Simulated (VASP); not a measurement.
# W (Im-3m) in VASP: single point with LDA

Aim: the single point of W with LDA.

Everything below comes from runs of VASP 6.6.1. Logs are shortened: lines on timing, memory, paths and dates and some standing lists are left out, and cuts for length are marked.

## Step 1: The cell of the first run

The structure is cubic, space group Im-3m (No. 229). Conventional cell: a = 3.204 Å, b = 3.204 Å, c = 3.204 Å, α = 90.00°, β = 90.00°, γ = 90.00°. Within 3.7 Å of W (site symmetry m-3m) lie 14 W at 2.77 to 3.20 Å.

## Step 2: Single point, LDA, non-collinear spin, typed start, spin-orbit coupling

Input file POSCAR:

```
W
1.0
   -1.6018496800      1.6018496800      1.6018496800
    1.6018496800     -1.6018496800      1.6018496800
    1.6018496800      1.6018496800     -1.6018496800
W
1
Direct
    0.0000000000      0.0000000000      0.0000000000
```

Input file INCAR.step1:

```
SYSTEM = W
PREC = Accurate ; ENCUT = 520
EDIFF = 1E-6 ; ISMEAR = -1
SIGMA = 0.1 ; LREAL = .False.
LASPH = .True. ; NELM = 150
ALGO = Normal ; ISIF = 2
LWAVE = .False. ; LCHARG = .True.
MAGMOM = 0.577 0.577 -0.577 ; LSORBIT = .True.
GGA_COMPAT = .False. ; LORBMOM = .True.
LMAXMIX = 4 ; GGA = CA
NBANDS = 25
```

Input file KPOINTS.step1:

```
Automatic mesh
0
Gamma
  15 15 15
  0 0 0
```

Input file INCAR.step2:

```
SYSTEM = W
PREC = Accurate ; ENCUT = 520
EDIFF = 1E-6 ; ISMEAR = -5
SIGMA = 0.1 ; LREAL = .False.
LASPH = .True. ; NELM = 150
ALGO = Normal ; ISIF = 2
LWAVE = .False. ; LCHARG = .False.
MAGMOM = 0.577 0.577 -0.577 ; LORBIT = 11
LSORBIT = .True. ; GGA_COMPAT = .False.
LORBMOM = .True. ; LMAXMIX = 4
GGA = CA ; NBANDS = 25
NEDOS = 1001 ; ICHARG = 11
```

Input file KPOINTS.step2:

```
Automatic mesh
0
Gamma
  23 23 23
  0 0 0
```

Potentials or basis: VASP PAW LDA potentials, release 64 (W_sv).

Launch:

```console
$ cat potpaw_LDA.64/W_sv/POTCAR > POTCAR
$ cp INCAR.step1 INCAR
$ cp KPOINTS.step1 KPOINTS
$ mpirun -np 1 vasp_ncl > vasp.out
$ cp INCAR.step2 INCAR
$ cp KPOINTS.step2 KPOINTS
$ mpirun -np 1 vasp_ncl > vasp.out
```

OUTCAR:

```text
SYSTEM = W
   PREC = Accurate
   ENCUT = 520
   EDIFF = 1E-6
   ISMEAR = -5
   LREAL = .False.
   LASPH = .True.
   NELM = 150
   ISIF = 2
   LORBIT = 11
   LSORBIT = .True.
   GGA = CA
   ICHARG = 11

 ion  position               nearest neighbor table
   1  0.000  0.000  0.000-

  LATTYP: Found a body centered cubic cell.
 ALAT       =     3.2036993600

  Lattice vectors:

 A1 = (  -1.6018496800,   1.6018496800,   1.6018496800)
 A2 = (   1.6018496800,  -1.6018496800,   1.6018496800)
 A3 = (   1.6018496800,   1.6018496800,  -1.6018496800)

Analysis of symmetry for initial positions (statically):
=====================================================================
 Subroutine PRICEL returns:
 Original cell was already a primitive cell.

 Routine SETGRP: Setting up the symmetry group for a
 body centered cubic supercell.

 Subroutine GETGRP returns: Found 48 space group operations
 (whereof 48 operations were pure point group operations)
 out of a pool of 48 trial point group operations.

The static configuration has the point symmetry O_h .

Analysis of symmetry for dynamics (positions and initial velocities):
=====================================================================
 Subroutine PRICEL returns:
 Original cell was already a primitive cell.

 Routine SETGRP: Setting up the symmetry group for a
 body centered cubic supercell.

 Subroutine GETGRP returns: Found 48 space group operations
 (whereof 48 operations were pure point group operations)
 out of a pool of 48 trial point group operations.

The dynamic configuration has the point symmetry O_h .

Analysis of structural, dynamic, and magnetic symmetry:
=====================================================================
 Subroutine PRICEL returns:
 Original cell was already a primitive cell.

 Routine SETGRP: Setting up the symmetry group for a
 body centered cubic supercell.

 Subroutine GETGRP returns: Found  6 space group operations
 (whereof  6 operations were pure point group operations)
 out of a pool of 48 trial point group operations.

The overall configuration has the point symmetry S_6 .

 Subroutine INISYM returns: Found  6 space group operations
 (whereof  6 operations are pure point group operations),
 and found     1 'primitive' translations

----------------------------------------------------------------------------------------

                                     Primitive cell

  volume of cell :      16.4409

  direct lattice vectors                    reciprocal lattice vectors
    -1.601849680  1.601849680  1.601849680     0.000000000  0.312139152  0.312139152
     1.601849680 -1.601849680  1.601849680     0.312139152  0.000000000  0.312139152
     1.601849680  1.601849680 -1.601849680     0.312139152  0.312139152  0.000000000

  length of vectors
     2.774485032  2.774485032  2.774485032     0.441431421  0.441431421  0.441431421

  position of ions in fractional coordinates (direct lattice)
     0.000000000  0.000000000  0.000000000

  ion indices of the primitive-cell ions
   primitive index   ion index
                 1           1

----------------------------------------------------------------------------------------

 KPOINTS: Automatic mesh

Automatic generation of k-mesh.
 Grid dimensions read from file:
 generate k-points for:   23   23   23

 Generating k-lattice:

  Cartesian coordinates                     Fractional coordinates (reciprocal lattice)
     0.000000000  0.013571267  0.013571267     0.043478261  0.000000000  0.000000000
     0.013571267  0.000000000  0.013571267     0.000000000  0.043478261  0.000000000
     0.013571267  0.013571267  0.000000000     0.000000000  0.000000000  0.043478261

  Length of vectors
     0.019192670  0.019192670  0.019192670

  Shift w.r.t. Gamma in fractional coordinates (k-lattice)
     0.000000000  0.000000000  0.000000000

[... 45 lines left out ...]
   ICHARG =     11    charge: 1-file 2-atom 10-const
   ISPIN  =      1    spin polarized calculation?
   LNONCOLLINEAR =      T non collinear calculations
   LSORBIT =      T    spin-orbit coupling
   LASPH  =      T    aspherical Exc in radial PAW
   ENCUT  =  520.0 eV  38.22 Ry    6.18 a.u.   5.16  5.16  5.16*2*pi/ulx,y,z
   NELM   =    150;   NELMIN=  2; NELMDL=  0     # of ELM steps
   EDIFF  = 0.1E-05   stopping-criterion for ELM
   LREAL  =      F    real-space projection
   EDIFFG = 0.1E-04   stopping-criterion for IOM
   NSW    =      0    number of steps for IOM
   IBRION =     -1    ionic relax: 0-MD 1-quasi-New 2-CG
   NFREE  =      0    steps in history (QN), initial steepest desc. (CG)
   ISIF   =      2    stress and relaxation
   ISYM   =      2    0-nonsym 1-usesym 2-fastsym
   POTIM  = 0.5000    time-step for ionic-motion
   TEBEG  =    0.0;   TEEND  =   0.0 temperature during run
   PSTRESS=    0.0 pullay stress
   NELECT =      14.0000    total number of electrons
   NUPDOWN=      -1.0000    fix difference up-down
   EMIN   =  10.00;   EMAX   =-10.00  energy-range for DOS
   EFERMI =   0.00;   METHOD = LEGACY
   ISMEAR =    -5;   SIGMA  =   0.10  broadening in eV -4-tet -1-fermi 0-gaus
   EFERMI_NEDOS =   21; number of points for ismear=-14 and -15
   IALGO  =     38    algorithm
   IMIX   =      4    mixing-type and parameters
     AMIX     =   0.40;   BMIX     =  1.00
     AMIX_MAG =   1.60;   BMIX_MAG =  1.00
  volume/ion in A,a.u.               =      16.44       110.95
  Fermi-wavevector in a.u.,A,eV,Ry     =   1.551705  2.932297 32.759939  2.407788
  Thomas-Fermi vector in A             =   2.656186
   LORBIT       =     11    0 simple, 1 ext, 2 COOP (PROOUT), +10 PAW based schemes
   GGA     = CA    functional components
   LHFCALC =     F    Hartree Fock is set to
   AEXX    =    0.0000 exact exchange contribution
   IVDW    =     0    specifies the selected vdW correction
   LEPSILON=     F    determine dielectric tensor
   LRPA    =     F    only Hartree local field effects (RPA)
 Fermi weights with tetrahedron method with Bloechl corrections
  energy-cutoff  :      520.00
  volume of cell :       16.44
 maximum number of plane-waves:       932
 NGX is ok and might be reduce to    24

 number of electron      14.0000001 magnetization      -0.0000331     -0.0000331      0.0000331

 Free energy of the ion-electron system (eV)
  ---------------------------------------------------
  ext. energy  EPLUGINS =         0.00000000
  ---------------------------------------------------
  free energy    TOTEN  =       -14.89187197 eV

  energy without entropy =      -14.89187197  energy(sigma->0) =      -14.89187197

 E-fermi :  10.8201     XC(G=0): -13.6246

 val. band max:       10.8299456445   @ k =  -0.4783  -0.0000  -0.4348
 cond. band min:      10.8227526485   @ k =   0.1739  -0.2609   0.3478
 fundamental gap:     -0.0071929960
 Fermi energy:        10.8201388350

 k-point     1 :       0.0000    0.0000    0.0000
  band No.  band energies     occupation
      1     -63.0128      1.00000
      2     -63.0127      1.00000
      3     -32.9735      1.00000
      4     -32.9734      1.00000
      5     -23.9694      1.00000
      6     -23.9694      1.00000
[... 661 lines left out ...]
     24      25.7788      0.00000
     25      25.8629      0.00000

 [... further k-points ...]

------------------------ aborting loop because EDIFF is reached ----------------------------------------

  FORCE on cell =-STRESS in cart. coord.  units (eV):
  Direction    XX          YY          ZZ          XY          YZ          ZX
  --------------------------------------------------------------------------------------
  -------------------------------------------------------------------------------------
  Total       -1.6803194     -1.6803194     -1.6803194     -0.0006312      0.0006312      0.0006312
  in kB     -163.7484377   -163.7484377   -163.7484377     -0.0615073      0.0615073      0.0615073
  external PRESSURE =    -163.7484377 kB  Pullay stress =       0.0000000 kB

 VOLUME and BASIS-vectors are now :
 -----------------------------------------------------------------------------
  energy-cutoff  :      520.00
  volume of cell :       16.44
      direct lattice vectors                 reciprocal lattice vectors
    -1.601849680  1.601849680  1.601849680     0.000000000  0.312139152  0.312139152
     1.601849680 -1.601849680  1.601849680     0.312139152  0.000000000  0.312139152
     1.601849680  1.601849680 -1.601849680     0.312139152  0.312139152  0.000000000

 POSITION                                       TOTAL-FORCE (eV/Angst)
 -----------------------------------------------------------------------------------
      0.00000      0.00000      0.00000        -0.000000      0.000000     -0.000000
 -----------------------------------------------------------------------------------
    total drift:                               -0.000000      0.000000     -0.000000

  FREE ENERGIE OF THE ION-ELECTRON SYSTEM (eV)
  ---------------------------------------------------
  free  energy   TOTEN  =       -14.8918719745 eV

  energy  without entropy=      -14.8918719745  energy(sigma->0) =      -14.89187197

 orbital moment (x)

 # of ion     p       d       tot
 ----------------------------------------
  1         0.000   0.000   0.000
 ----------------------------------------
            0.000   0.000   0.000

 orbital moment (y)

 # of ion     p       d       tot
 ----------------------------------------
  1         0.000   0.000   0.000
 ----------------------------------------
            0.000   0.000   0.000

 orbital moment (z)

 # of ion     p       d       tot
 ----------------------------------------
  1        -0.000  -0.000  -0.000
 ----------------------------------------
           -0.000  -0.000  -0.000

 Spin-Orbit-Coupling matrix elements

 Ion:    1  E_soc:     -1.6663242
 l=   1
     0.0000000    -0.2321284    -0.2321284
    -0.2321284     0.0000000    -0.2321284
    -0.2321284    -0.2321284     0.0000000
 l=   2
     0.0000000    -0.0117369     0.0000000    -0.0117369    -0.0338554
    -0.0117369     0.0000000    -0.0253915    -0.0117369    -0.0084638
     0.0000000    -0.0253915     0.0000000    -0.0253915     0.0000000
    -0.0117369    -0.0117369    -0.0253915     0.0000000    -0.0084638
    -0.0338554    -0.0084638     0.0000000    -0.0084638     0.0000000
 l=   3
     0.0000000     0.0000000     0.0000000     0.0000000     0.0000000     0.0000000     0.0000000
     0.0000000     0.0000000     0.0000000     0.0000000     0.0000000     0.0000000     0.0000000
     0.0000000     0.0000000     0.0000000     0.0000000     0.0000000     0.0000000     0.0000000
     0.0000000     0.0000000     0.0000000     0.0000000     0.0000000     0.0000000     0.0000000
     0.0000000     0.0000000     0.0000000     0.0000000     0.0000000     0.0000000     0.0000000
     0.0000000     0.0000000     0.0000000     0.0000000     0.0000000     0.0000000     0.0000000
     0.0000000     0.0000000     0.0000000     0.0000000     0.0000000     0.0000000     0.0000000

 total charge

# of ion       s       p       d       tot
------------------------------------------
    1        2.395   6.321   3.339  12.055

 magnetization (x)

# of ion       s       p       d       tot
------------------------------------------
    1       -0.000  -0.000  -0.000  -0.000

 magnetization (y)

# of ion       s       p       d       tot
------------------------------------------
    1       -0.000  -0.000  -0.000  -0.000

 magnetization (z)

# of ion       s       p       d       tot
------------------------------------------
    1        0.000   0.000   0.000   0.000
```

It took 12 min on 1 thread of AMD EPYC 9R45 (Zen 5), shared host; peak memory 1.2 GiB.

Results:

| Property | Result |
| --- | --- |
| Net moment | 0.00 μB per cell |
| Valence electrons inside the program's atomic spheres | W 12.05 |

Moments on the atoms (μB; x, y, z):
```
W   0.00 0.00 0.00
```
